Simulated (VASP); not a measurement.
# Te2Mo in VASP: a series of runs

The runs below take Te2Mo through single point, with PBE+D3(BJ).

Everything below comes from runs of VASP 6.6.1. Logs are shortened: lines on timing, memory, paths and dates and some standing lists are left out, and cuts for length are marked.

### 1 The cell of the first run

The cell holds a slab with vacuum, 3 atoms: a = 3.364 Å, b = 3.364 Å, c = 32.000 Å, α = 90.00°, β = 90.00°, γ = 120.00°.

### 2 Single point, PBE+D3(BJ)

INCAR

```
SYSTEM = Te2Mo
PREC     = Accurate       ! precision mode
ENCUT    = 400            ! plane-wave cutoff, eV
EDIFF    = 1E-6           ! SCF threshold, eV
ISMEAR   = 0              ! smearing method
SIGMA    = 0.02           ! smearing width, eV
LREAL    = .False.        ! projectors in reciprocal space
LASPH    = .True.         ! aspherical terms in the spheres
NELM     = 120            ! most SCF steps
ALGO     = Normal         ! electronic algorithm
ISIF     = 2              ! what is computed and relaxed
LWAVE    = .False.        ! write WAVECAR
LCHARG   = .True.         ! write CHGCAR
LDIPOL   = .True.       
IDIPOL   = 3            
DIPOL    = 0.5 0.5 0.500
GGA      = PE             ! functional
IVDW     = 12             ! dispersion correction
LELF     = .True.         ! ELF
LVHAR    = .True.       
LVACPOTAV= .True.       
NBANDS   = 20             ! bands
GGA_COMPAT= .False.      
NELMDL   = -8
```

KPOINTS

```
regular mesh
0
Gamma
  9 9 1
  0 0 0
```

POSCAR

```
Te2Mo
1.0
    3.3640000000      0.0000000000      0.0000000000
   -1.6820000000      2.9133094583      0.0000000000
    0.0000000000      0.0000000000     32.0000000000
Mo Te
1 2
Direct
    0.0000000000      0.0000000000      0.5000000000
    0.3333333333      0.6666666667      0.5567656250
    0.3333333333      0.6666666667      0.4432343750
```

Potentials or basis: VASP PAW PBE potentials, release 64 (Mo_sv, Te).

The run is started by

```sh
> cat potpaw_PBE.64/Mo_sv/POTCAR potpaw_PBE.64/Te/POTCAR > POTCAR
> mpirun -np 1 vasp_std > vasp.out
```

OUTCAR:

```text
SYSTEM = Te2Mo
   PREC = Accurate
   ENCUT = 400
   EDIFF = 1E-6
   ISMEAR = 0
   LREAL = .False.
   LASPH = .True.
   NELM = 120
   ISIF = 2
   GGA = PE
   IVDW = 12
   NELMDL = -8
 IVDW          = 12

 ion  position               nearest neighbor table
   1  0.000  0.000  0.500-   2 2.66   3 2.66   2 2.66   3 2.66   2 2.66   3 2.66
   2  0.333  0.667  0.557-   1 2.66   1 2.66   1 2.66   3 3.63
   3  0.333  0.667  0.443-   1 2.66   1 2.66   1 2.66   2 3.63

  LATTYP: Found a hexagonal cell.
 ALAT       =     3.3640000000
 C/A-ratio  =     9.5124851367

  Lattice vectors:

 A1 = (   3.3640000000,   0.0000000000,   0.0000000000)
 A2 = (  -1.6820000000,   2.9133094583,   0.0000000000)
 A3 = (   0.0000000000,   0.0000000000,  32.0000000000)

Analysis of symmetry for initial positions (statically):
=====================================================================
 Subroutine PRICEL returns:
 Original cell was already a primitive cell.

 Routine SETGRP: Setting up the symmetry group for a
 hexagonal supercell.

 Subroutine GETGRP returns: Found 12 space group operations
 (whereof 12 operations were pure point group operations)
 out of a pool of 24 trial point group operations.

The static configuration has the point symmetry D_3h.

Analysis of symmetry for dynamics (positions and initial velocities):
=====================================================================
 Subroutine PRICEL returns:
 Original cell was already a primitive cell.

 Routine SETGRP: Setting up the symmetry group for a
 hexagonal supercell.

 Subroutine GETGRP returns: Found 12 space group operations
 (whereof 12 operations were pure point group operations)
 out of a pool of 24 trial point group operations.

The dynamic configuration has the point symmetry D_3h.

 Subroutine INISYM returns: Found 12 space group operations
 (whereof 12 operations are pure point group operations),
 and found     1 'primitive' translations

----------------------------------------------------------------------------------------

                                     Primitive cell

  volume of cell :     313.6119

  direct lattice vectors                    reciprocal lattice vectors
     3.364000000  0.000000000  0.000000000     0.297265161  0.171626120  0.000000000
    -1.682000000  2.913309458  0.000000000     0.000000000  0.343252241  0.000000000
     0.000000000  0.000000000 32.000000000     0.000000000  0.000000000  0.031250000
[... 78 lines left out ...]
   NFREE  =      0    steps in history (QN), initial steepest desc. (CG)
   ISIF   =      2    stress and relaxation
   ISYM   =      2    0-nonsym 1-usesym 2-fastsym
   POTIM  = 0.5000    time-step for ionic-motion
   TEBEG  =    0.0;   TEEND  =   0.0 temperature during run
   PSTRESS=    0.0 pullay stress
   NELECT =      26.0000    total number of electrons
   NUPDOWN=      -1.0000    fix difference up-down
   EMIN   =  10.00;   EMAX   =-10.00  energy-range for DOS
   EFERMI =   0.00;   METHOD = LEGACY
   ISMEAR =     0;   SIGMA  =   0.02  broadening in eV -4-tet -1-fermi 0-gaus
   EFERMI_NEDOS =   21; number of points for ismear=-14 and -15
   IALGO  =     38    algorithm
   IMIX   =      4    mixing-type and parameters
     AMIX     =   0.40;   BMIX     =  1.00
     AMIX_MAG =   1.60;   BMIX_MAG =  1.00
  volume/ion in A,a.u.               =     104.54       705.45
  Fermi-wavevector in a.u.,A,eV,Ry     =   0.713841  1.348965  6.933115  0.509570
  Thomas-Fermi vector in A             =   1.801585
   LORBIT       =      0    0 simple, 1 ext, 2 COOP (PROOUT), +10 PAW based schemes
   GGA     = PE    functional components
   LHFCALC =     F    Hartree Fock is set to
   AEXX    =    0.0000 exact exchange contribution
   IVDW    =    12    specifies the selected vdW correction
   LEPSILON=     F    determine dielectric tensor
   LRPA    =     F    only Hartree local field effects (RPA)
 non-spin polarized calculation
 Gauss-broadening in eV      SIGMA  =   0.02
  energy-cutoff  :      400.00
  volume of cell :      313.61
 maximum number of plane-waves:      5793
 NGX is ok and might be reduce to    24
   NGX = 11   NGY = 11   NGZ =105

 dipolmoment           0.000000      0.000000      0.000000 electrons x Angstroem

 number of electron      25.9999999 magnetization

 dipolmoment           0.000000      0.000000     -0.000000 electrons x Angstroem

 Free energy of the ion-electron system (eV)
  ---------------------------------------------------
  ext. energy  EPLUGINS =         0.00000000
  ---------------------------------------------------
  free energy    TOTEN  =       -17.73110693 eV

  energy without entropy =      -17.73110693  energy(sigma->0) =      -17.73110693

 E-fermi :  -1.5294     XC(G=0):  -2.7640

 val. band max:       -1.6757427848   @ k =   0.4444  -0.0000   0.0000
 cond. band min:      -0.4227935735   @ k =   0.2222   0.1111   0.0000
 fundamental gap:      1.2529492112
 Fermi energy:        -1.5293684695

 k-point     1 :       0.0000    0.0000    0.0000
  band No.  band energies     occupation
      1     -62.2182      2.00000
      2     -36.4996      2.00000
      3     -36.2317      2.00000
      4     -36.2317      2.00000
      5     -14.9842      2.00000
      6     -14.0090      2.00000
[... 265 lines left out ...]
     19       3.7245      0.00000
     20       5.6280      0.00000

------------------------ aborting loop because EDIFF is reached ----------------------------------------

 vacuum level on the upper side and lower side of the slab       (xc-potential included)        -0.139        -0.139

 Edisp (eV)   -1.30527

 E8    (eV) :    -0.6345

  FORCE on cell =-STRESS in cart. coord.  units (eV):
  Direction    XX          YY          ZZ          XY          YZ          ZX
  --------------------------------------------------------------------------------------
  -------------------------------------------------------------------------------------
  Total       4.24018     4.24018     3.00946     0.00000    -0.00000    -0.00000
  in kB      21.66218    21.66218    15.37469     0.00000    -0.00000    -0.00000
  external pressure =       19.57 kB  Pullay stress =        0.00 kB

 VOLUME and BASIS-vectors are now :
 -----------------------------------------------------------------------------
  energy-cutoff  :      400.00
  volume of cell :      313.61
      direct lattice vectors                 reciprocal lattice vectors
     3.364000000  0.000000000  0.000000000     0.297265161  0.171626120  0.000000000
    -1.682000000  2.913309458  0.000000000     0.000000000  0.343252241  0.000000000
     0.000000000  0.000000000 32.000000000     0.000000000  0.000000000  0.031250000

 POSITION                                       TOTAL-FORCE (eV/Angst)
 -----------------------------------------------------------------------------------
      0.00000      0.00000     16.00000         0.000000     -0.000000      0.000000
     -0.00000      1.94221     17.81650        -0.000000      0.000000      0.860328
     -0.00000      1.94221     14.18350        -0.000000      0.000000     -0.860328
 -----------------------------------------------------------------------------------
    total drift:                                0.000000     -0.000000     -0.000000

  FREE ENERGIE OF THE ION-ELECTRON SYSTEM (eV)
  ---------------------------------------------------
  free  energy   TOTEN  =       -19.0363751073 eV

  energy  without entropy=      -19.0363751073  energy(sigma->0) =      -19.03637511

 vacuum level on the upper side and lower side of the slab         3.052         3.052
```

Run time: 54 s. Hardware: 1 thread of Intel Xeon 6975P-C (Granite Rapids), shared host; peak memory 0.35 GiB.

Results:

| Item | Value |
| --- | --- |
| Free energy | -19.0364 eV |
| Largest force | 0.860 eV/Å |
| Band gap on the k mesh | 1.25 eV, indirect (least direct gap 1.52 eV) |
| Dispersion energy per atom | -0.435 eV |
| Ionisation potential of the upper face | 4.73 eV |

Forces in eV/Å, atoms in the order of the input:
```
Mo   0.000  0.000  0.000
Te   0.000  0.000  0.860
Te   0.000  0.000 -0.860
```

Caveat: spin-orbit coupling is left out, which moves the levels of the heavy elements.

### 3 Single point, PBE+D3(BJ)

INCAR

```
SYSTEM = Te2Mo
PREC = Accurate
ENCUT = 400
EDIFF = 1E-6
ISMEAR = 0
SIGMA = 0.02
LREAL = .FALSE.
LASPH = .TRUE.
NELM = 120
ALGO = Normal
ISIF = 2
LWAVE = .FALSE.
LCHARG = .FALSE.
LDIPOL = .TRUE.
IDIPOL = 3
DIPOL = 0.5 0.5 0.500
GGA = PE
IVDW = 12
NBANDS = 20
GGA_COMPAT = .FALSE.
NELMDL = -8
```

KPOINTS

```
Automatic mesh
0
G
  9 9 1
  0 0 0
```

POSCAR

```
Te2Mo
1.0
    3.3640000000      0.0000000000      0.0000000000
   -1.6820000000      2.9133094583      0.0000000000
    0.0000000000      0.0000000000     32.0000000000
Mo Te
1 2
Direct
    0.0000000000      0.0000000000      0.5000000000
    0.3333333333      0.6666666667      0.5597187500
    0.3333333333      0.6666666667      0.4402812500
```

Potentials or basis: VASP PAW PBE potentials, release 64 (Mo_sv, Te).

The run is started by

```sh
> cat potpaw_PBE.64/Mo_sv/POTCAR potpaw_PBE.64/Te/POTCAR > POTCAR
> mpirun -np 1 vasp_std > vasp.out
```

Run time: 50 s. Hardware: 1 thread of Intel Xeon 6975P-C (Granite Rapids), shared host; peak memory 0.36 GiB.

Results (log left out):

- Free energy: -19.0659 eV
- Largest force: 0.487 eV/Å
- Band gap on the k mesh: 0.86 eV, indirect (least direct gap 1.36 eV)
- Dispersion energy per atom: -0.425 eV

Forces on the atoms (eV/Å):
```
Mo   0.000  0.000  0.000
Te   0.000  0.000 -0.487
Te   0.000  0.000  0.487
```

Levels at points of the mesh, in eV from the valence-band top:
| k point | band 11 | band 12 | band 13 | band 14 | band 15 | band 16 |
| --- | --- | --- | --- | --- | --- | --- |
| (0.00, 0.00, 0.00) | -1.30 | -0.64 | -0.64 | 3.48 | 3.48 | 3.68 |

Caveat: spin-orbit coupling is left out, which moves the levels of the heavy elements.

### 4 Single point, PBE+D3(BJ)

This run uses another cell than the first one, of 109.00 Å³/atom, 1.043 times its volume.

INCAR

```
ALGO = Normal
DIPOL = 0.5 0.5 0.500
EDIFF = 1E-6
ENCUT = 400
GGA = PE
GGA_COMPAT = F
IDIPOL = 3
ISIF = 2
ISMEAR = 0
IVDW = 12
LASPH = T
LCHARG = F
LDIPOL = T
LREAL = F
LWAVE = F
NBANDS = 20
NELM = 120
NELMDL = -8
PREC = Accurate
SIGMA = 0.02
```

KPOINTS

```
k-points
0
Gamma
  9 9 1
```

POSCAR

```
Te2Mo
1.0
    3.4350000000      0.0000000000      0.0000000000
   -1.7175000000      2.9747972620      0.0000000000
    0.0000000000      0.0000000000     32.0000000000
Mo Te
1 2
Direct
    0.0000000000      0.0000000000      0.5000000000
    0.3333333333      0.6666666667      0.5523437500
    0.3333333333      0.6666666667      0.4476562500
```

Potentials or basis: VASP PAW PBE potentials, release 64 (Mo_sv, Te).

The run is started by

```sh
> cat potpaw_PBE.64/Mo_sv/POTCAR potpaw_PBE.64/Te/POTCAR > POTCAR
> mpirun -np 1 vasp_std > vasp.out
```

OUTCAR:

```text
EDIFF = 1E-6
   ENCUT = 400
   GGA = PE
   ISIF = 2
   ISMEAR = 0
   IVDW = 12
   LASPH = T
   LREAL = F
   NELM = 120
   NELMDL = -8
   PREC = Accurate
 IVDW          = 12

 ion  position               nearest neighbor table
   1  0.000  0.000  0.500-   2 2.60   3 2.60   2 2.60   3 2.60   2 2.60   3 2.60
   2  0.333  0.667  0.552-   1 2.60   1 2.60   1 2.60   3 3.35
   3  0.333  0.667  0.448-   1 2.60   1 2.60   1 2.60   2 3.35

  LATTYP: Found a hexagonal cell.
 ALAT       =     3.4350000000
 C/A-ratio  =     9.3158660844

[... 466 lines left out ...]
  Direction    XX          YY          ZZ          XY          YZ          ZX
  --------------------------------------------------------------------------------------
  -------------------------------------------------------------------------------------
  Total       5.46348     5.46348     9.78693    -0.00000     0.00000     0.00000
  in kB      26.76986    26.76986    47.95380    -0.00000     0.00000     0.00000
  external pressure =       33.83 kB  Pullay stress =        0.00 kB

 VOLUME and BASIS-vectors are now :
 -----------------------------------------------------------------------------
  energy-cutoff  :      400.00
  volume of cell :      326.99
      direct lattice vectors                 reciprocal lattice vectors
     3.435000000  0.000000000  0.000000000     0.291120815  0.168078681  0.000000000
    -1.717500000  2.974797262  0.000000000     0.000000000  0.336157362  0.000000000
     0.000000000  0.000000000 32.000000000     0.000000000  0.000000000  0.031250000

 POSITION                                       TOTAL-FORCE (eV/Angst)
 -----------------------------------------------------------------------------------
      0.00000      0.00000     16.00000         0.000000      0.000000      0.000000
     -0.00000      1.98320     17.67500         0.000000     -0.000000      2.956916
     -0.00000      1.98320     14.32500        -0.000000     -0.000000     -2.956916
 -----------------------------------------------------------------------------------
    total drift:                                0.000000     -0.000000     -0.000000

  FREE ENERGIE OF THE ION-ELECTRON SYSTEM (eV)
  ---------------------------------------------------
  free  energy   TOTEN  =       -18.7149001322 eV

  energy  without entropy=      -18.7149001322  energy(sigma->0) =      -18.71490013

 vacuum level on the upper side and lower side of the slab         2.957         2.957
```

stdout:

```text
POSCAR found type information on POSCAR MoTe
 POSCAR found :  2 types and       3 ions
 scaLAPACK will be used
 LDA part: xc-table for (Slater+PW92), standard interpolation
 POSCAR, INCAR and KPOINTS ok, starting setup
 FFT: planning ... GRIDC
 FFT: planning ... GRID_SOFT
 FFT: planning ... GRID
 WAVECAR not read
 entering main loop
```

It took 48 s on 1 thread of Intel Xeon 6975P-C (Granite Rapids), shared host; peak memory 0.36 GiB.

Results:

* Free energy: -18.7149 eV
* Largest force: 2.957 eV/Å
* Band gap on the k mesh: 1.14 eV, direct
* Dispersion energy per atom: -0.431 eV

Forces in eV/Å, atoms in the order of the input:
```
Mo   0.000  0.000  0.000
Te   0.000  0.000  2.957
Te   0.000  0.000 -2.957
```

Levels at points of the mesh, in eV from the valence-band top:
| k point | band 11 | band 12 | band 13 | band 14 | band 15 | band 16 |
| --- | --- | --- | --- | --- | --- | --- |
| (0.00, 0.00, 0.00) | -1.03 | -1.03 | -0.26 | 3.73 | 3.73 | 4.25 |

Caveat: spin-orbit coupling is left out, which moves the levels of the heavy elements.
